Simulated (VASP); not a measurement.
# Hg3H (P-1) in VASP: single point with PBE

Aim: the single point of Hg3H with PBE.

Program: VASP 6.6.1. These are calculated values, not measurements. Logs are shortened: lines on timing, memory, paths and dates and some standing lists are left out, and cuts for length are marked.

### 1 The cell of the first run

The typed cell holds 4 atoms: a = 3.362 Å, b = 3.324 Å, c = 9.265 Å, α = 82.15°, β = 94.14°, γ = 119.35°.

### 2 Single point, PBE

INCAR

```
  ALGO = Normal
  EDIFF = 1E-6
  ENCUT = 500
  GGA = PE
  GGA_COMPAT = F
  ISIF = 2
  ISMEAR = 0
  LASPH = T
  LCHARG = T
  LELF = T
  LREAL = F
  LVHAR = T
  LWAVE = F
  NBANDS = 26
  NELM = 120
  PREC = Accurate
  SIGMA = 0.1
```

KPOINTS

```
k-points
0
Gamma
  12 12 4
```

POSCAR

```
Hg3H
1.0
    3.3603596225     -0.0933257512      0.0459965407
   -1.5547206663      2.9111422268      0.3995826841
   -0.8018406221     -0.2488869295      9.2265997668
Hg H
3 1
Direct
    0.9994224108      0.6620903123      0.2979884860
    0.0005775892      0.3379096877      0.7020115140
    0.0000000000      0.0000000000      0.0000000000
    0.0000000000      0.5000000000      0.5000000000
```

Potentials or basis: VASP PAW PBE potentials, release 64 (Hg, H).

Run with:

```console
> cat potpaw_PBE.64/Hg/POTCAR potpaw_PBE.64/H/POTCAR > POTCAR
> mpirun -np 1 vasp_std > vasp.out
```

OUTCAR:

```text
EDIFF = 1E-6
   ENCUT = 500
   GGA = PE
   ISIF = 2
   ISMEAR = 0
   LASPH = T
   LREAL = F
   NELM = 120
   PREC = Accurate

 ion  position               nearest neighbor table
   1  0.999  0.662  0.298-   4 1.88   3 2.83   2 3.75   3 3.76
   2  0.001  0.338  0.702-   4 1.88   3 2.83   1 3.75   3 3.76
   3  0.000  0.000  0.000-   1 2.83   2 2.83   1 3.76   2 3.76
   4  0.000  0.500  0.500-   1 1.88   2 1.88

  LATTYP: Found a triclinic cell.
 ALAT       =     3.3243904308
 B/A-ratio  =     4.7073891333
 C/A-ratio  =     1.0155952018
 COS(alpha) =     0.0276233105
 COS(beta)  =     0.4966040802
 COS(gamma) =     0.7163509602

  Lattice vectors:

 A1 = (  -1.5547206663,   2.9111422268,   0.3995826841)
 A2 = ( -10.6320011997,   5.7600490265,   9.9337720536)
 A3 = (   1.8056389562,   2.8178164756,   0.4455792248)

Analysis of symmetry for initial positions (statically):
=====================================================================
 Subroutine PRICEL returns:
 Original cell was already a primitive cell.

 Routine SETGRP: Setting up the symmetry group for a
 triclinic supercell.

 Subroutine GETGRP returns: Found  2 space group operations
 (whereof  2 operations were pure point group operations)
 out of a pool of  2 trial point group operations.

The static configuration has the point symmetry S_2 .

Analysis of symmetry for dynamics (positions and initial velocities):
=====================================================================
 Subroutine PRICEL returns:
 Original cell was already a primitive cell.

 Routine SETGRP: Setting up the symmetry group for a
 triclinic supercell.

 Subroutine GETGRP returns: Found  2 space group operations
 (whereof  2 operations were pure point group operations)
 out of a pool of  2 trial point group operations.

The dynamic configuration has the point symmetry S_2 .

 Subroutine INISYM returns: Found  2 space group operations
 (whereof  2 operations are pure point group operations),
 and found     1 'primitive' translations

----------------------------------------------------------------------------------------

                                     Primitive cell

  volume of cell :      89.4096

  direct lattice vectors                    reciprocal lattice vectors
     3.360359622 -0.093325751  0.045996541     0.301526873  0.156855469  0.030435456
    -1.554720666  2.911142227  0.399582684     0.009502687  0.347183943  0.010191098
    -0.801840622 -0.248886929  9.226599767    -0.001914714 -0.015817691  0.107789209

  length of vectors
     3.361969984  3.324390431  9.264719982     0.341245381  0.347463451  0.108960447

  position of ions in fractional coordinates (direct lattice)
     0.999422411  0.662090312  0.297988486
     0.000577589  0.337909688  0.702011514
     0.000000000  0.000000000  0.000000000
     1.000000000  0.500000000  0.500000000

  ion indices of the primitive-cell ions
   primitive index   ion index
                 1           1
                 2           2
                 3           3
                 4           4

----------------------------------------------------------------------------------------

 KPOINTS: k-points

Automatic generation of k-mesh.
 Grid dimensions read from file:
 generate k-points for:   12   12    4

 Generating k-lattice:

  Cartesian coordinates                     Fractional coordinates (reciprocal lattice)
     0.025127239  0.013071289  0.002536288     0.083333333  0.000000000 -0.000000000
     0.000791891  0.028931995  0.000849258    -0.000000000  0.083333333  0.000000000
    -0.000478679 -0.003954423  0.026947302     0.000000000  0.000000000  0.250000000

  Length of vectors
     0.028437115  0.028955288  0.027240112

  Shift w.r.t. Gamma in fractional coordinates (k-lattice)
     0.000000000  0.000000000  0.000000000

 Subroutine IBZKPT returns following result:
 ===========================================

 Found    292 irreducible k-points:

 Following reciprocal coordinates:
            Coordinates               Weight
  0.000000  0.000000  0.000000      1.000000
  0.083333  0.000000  0.000000      2.000000
  0.166667  0.000000  0.000000      2.000000
  0.250000  0.000000  0.000000      2.000000
  0.333333  0.000000  0.000000      2.000000
  0.416667  0.000000  0.000000      2.000000
[... 16 lines left out ...]
  0.250000  0.166667  0.000000      2.000000
  0.333333  0.166667  0.000000      2.000000
 [... further k-points ...]
   k-points           NKPTS =    292   k-points in BZ     NKDIM =    292   number of bands    NBANDS=     26
   number of dos      NEDOS =    301   number of ions     NIONS =      4
   total plane-waves  NPLWV =  47040
   dimension x,y,z NGX =    28 NGY =   24 NGZ =   70
   dimension x,y,z NGXF=    56 NGYF=   48 NGZF=  140
   ions per type =               3   1
   NGX,Y,Z   is equivalent  to a cutoff of  13.85, 12.00, 12.56 a.u.
   NGXF,Y,Z  is equivalent  to a cutoff of  27.69, 24.00, 25.12 a.u.
 SYSTEM =  unknown system
   PREC   = accura    normal or accurate (medium, high low for compatibility)
   ISTART =      0    job   : 0-new  1-cont  2-samecut
   ICHARG =      2    charge: 1-file 2-atom 10-const
   ISPIN  =      1    spin polarized calculation?
   LNONCOLLINEAR =      F non collinear calculations
   LSORBIT =      F    spin-orbit coupling
   LASPH  =      T    aspherical Exc in radial PAW
   ENCUT  =  500.0 eV  36.75 Ry    6.06 a.u.   6.13  6.06 16.89*2*pi/ulx,y,z
   NELM   =    120;   NELMIN=  2; NELMDL= -5     # of ELM steps
   EDIFF  = 0.1E-05   stopping-criterion for ELM
   LREAL  =      F    real-space projection
   EDIFFG = 0.1E-04   stopping-criterion for IOM
   NSW    =      0    number of steps for IOM
   IBRION =     -1    ionic relax: 0-MD 1-quasi-New 2-CG
   NFREE  =      0    steps in history (QN), initial steepest desc. (CG)
   ISIF   =      2    stress and relaxation
   ISYM   =      2    0-nonsym 1-usesym 2-fastsym
   POTIM  = 0.5000    time-step for ionic-motion
   TEBEG  =    0.0;   TEEND  =   0.0 temperature during run
   PSTRESS=    0.0 pullay stress
   NELECT =      37.0000    total number of electrons
   NUPDOWN=      -1.0000    fix difference up-down
   EMIN   =  10.00;   EMAX   =-10.00  energy-range for DOS
   EFERMI =   0.00;   METHOD = LEGACY
   ISMEAR =     0;   SIGMA  =   0.10  broadening in eV -4-tet -1-fermi 0-gaus
   EFERMI_NEDOS =   21; number of points for ismear=-14 and -15
   IALGO  =     38    algorithm
   IMIX   =      4    mixing-type and parameters
     AMIX     =   0.40;   BMIX     =  1.00
     AMIX_MAG =   1.60;   BMIX_MAG =  1.00
  volume/ion in A,a.u.               =      22.35       150.84
  Fermi-wavevector in a.u.,A,eV,Ry     =   1.219965  2.305400 20.249749  1.488315
  Thomas-Fermi vector in A             =   2.355199
   LORBIT       =      0    0 simple, 1 ext, 2 COOP (PROOUT), +10 PAW based schemes
   GGA     = PE    functional components
   LHFCALC =     F    Hartree Fock is set to
   AEXX    =    0.0000 exact exchange contribution
   IVDW    =     0    specifies the selected vdW correction
   LEPSILON=     F    determine dielectric tensor
   LRPA    =     F    only Hartree local field effects (RPA)
 non-spin polarized calculation
 Gauss-broadening in eV      SIGMA  =   0.10
  energy-cutoff  :      500.00
  volume of cell :       89.41
 maximum number of plane-waves:      2297
 NGX is ok and might be reduce to    28

 number of electron      37.0000004 magnetization

 Free energy of the ion-electron system (eV)
  ---------------------------------------------------
  ext. energy  EPLUGINS =         0.00000000
  ---------------------------------------------------
  free energy    TOTEN  =        -3.13226182 eV

  energy without entropy =       -3.12911174  energy(sigma->0) =       -3.13068678

 E-fermi :   1.6675     XC(G=0):  -9.7402

 val. band max:        1.6597952908   @ k =   0.5000   0.0000   0.2500
 cond. band min:       1.6785858885   @ k =   0.0000   0.1667   0.2500
 fundamental gap:      0.0187905977
 Fermi energy:         1.6675106453

 k-point     1 :       0.0000    0.0000    0.0000
  band No.  band energies     occupation
      1      -7.3585      2.00000
      2      -6.2017      2.00000
      3      -6.0141      2.00000
      4      -5.9275      2.00000
      5      -5.4383      2.00000
      6      -5.4028      2.00000
[... 18 lines left out ...]
     25      13.9775      0.00000
     26      14.3997      0.00000

 k-point     2 :       0.0833    0.0000    0.0000
  band No.  band energies     occupation
      1      -7.3148      2.00000
      2      -6.0961      2.00000
      3      -5.9452      2.00000
      4      -5.8840      2.00000
      5      -5.4493      2.00000
      6      -5.4195      2.00000
[... 18 lines left out ...]
     25      12.7230      0.00000
     26      13.5414      0.00000

 k-point     3 :       0.1667    0.0000    0.0000
  band No.  band energies     occupation
      1      -7.2134      2.00000
      2      -5.8599      2.00000
      3      -5.8107      2.00000
      4      -5.8008      2.00000
      5      -5.4938      2.00000
      6      -5.4285      2.00000
[... 18 lines left out ...]
     25      11.9594      0.00000
     26      12.2301      0.00000

 k-point     4 :       0.2500    0.0000    0.0000
  band No.  band energies     occupation
      1      -7.1049      2.00000
      2      -5.8497      2.00000
      3      -5.7818      2.00000
      4      -5.7649      2.00000
      5      -5.6717      2.00000
      6      -5.4293      2.00000
[... 18 lines left out ...]
     25      10.8196      0.00000
     26      11.3784      0.00000
[... 496 lines left out ...]
      1      -6.9943      2.00000
      2      -5.8067      2.00000
      3      -5.7248      2.00000
      4      -5.5851      2.00000
      5      -5.5489      2.00000
      6      -5.4922      2.00000
[... 18 lines left out ...]
     25       9.1229      0.00000
     26       9.8777      0.00000

 k-point    23 :       0.2500    0.1667    0.0000
  band No.  band energies     occupation
      1      -6.9250      2.00000
      2      -5.8582      2.00000
      3      -5.7583      2.00000
      4      -5.6574      2.00000
      5      -5.5782      2.00000
      6      -5.5626      2.00000
[... 18 lines left out ...]
     25       7.6213      0.00000
     26       9.3495      0.00000

 k-point    24 :       0.3333    0.1667    0.0000
  band No.  band energies     occupation
      1      -6.8793      2.00000
      2      -5.9114      2.00000
      3      -5.8001      2.00000
      4      -5.7178      2.00000
      5      -5.6294      2.00000
      6      -5.5872      2.00000
[... 18 lines left out ...]
     25       6.9569      0.00000
     26       9.1358      0.00000

 [... further k-points ...]

------------------------ aborting loop because EDIFF is reached ----------------------------------------

  FORCE on cell =-STRESS in cart. coord.  units (eV):
  Direction    XX          YY          ZZ          XY          YZ          ZX
  --------------------------------------------------------------------------------------
  -------------------------------------------------------------------------------------
  Total        0.0404743      0.0649579      0.3200815     -0.0432282     -0.0915092      0.0310397
  in kB        0.7252806      1.1640146      5.7357083     -0.7746283     -1.6398020      0.5562166
  external PRESSURE =       2.5416679 kB  Pullay stress =       0.0000000 kB

 VOLUME and BASIS-vectors are now :
 -----------------------------------------------------------------------------
  energy-cutoff  :      500.00
  volume of cell :       89.41
      direct lattice vectors                 reciprocal lattice vectors
     3.360359622 -0.093325751  0.045996541     0.301526873  0.156855469  0.030435456
    -1.554720666  2.911142227  0.399582684     0.009502687  0.347183943  0.010191098
    -0.801840622 -0.248886929  9.226599767    -0.001914714 -0.015817691  0.107789209

 POSITION                                       TOTAL-FORCE (eV/Angst)
 -----------------------------------------------------------------------------------
      2.09011      1.76000      3.05995         0.003363     -0.007268      0.004282
     -1.08632      0.80893      6.61223        -0.003363      0.007268     -0.004282
      0.00000      0.00000      0.00000         0.000000     -0.000000     -0.000000
     -1.17828      1.33113      4.81309         0.000000     -0.000000     -0.000000
 -----------------------------------------------------------------------------------
    total drift:                                0.000000     -0.000000      0.000000

  FREE ENERGIE OF THE ION-ELECTRON SYSTEM (eV)
  ---------------------------------------------------
  free  energy   TOTEN  =        -3.1322618162 eV

  energy  without entropy=       -3.1291117364  energy(sigma->0) =       -3.13068678
```

Run time: 15 min. Hardware: 1 thread of AMD EPYC 9755, shared host; peak memory 0.55 GiB.

Results:

```
Free energy            : -3.1323 eV
Pressure               : 0.3 GPa
Largest force          : 0.009 eV/Å
Band gap on the k mesh : zero (an odd number of electrons rules out a gap without spin polarisation)
```

Forces on the atoms (eV/Å):
```
Hg   0.003 -0.007  0.004
Hg  -0.003  0.007 -0.004
Hg   0.000  0.000  0.000
H    0.000  0.000  0.000
```

Stress tensor (GPa, compression positive):
```
 0.07 -0.08  0.06
-0.08  0.12 -0.16
 0.06 -0.16  0.57
```

Caveat: spin-orbit coupling is left out, which moves the levels of the heavy elements.
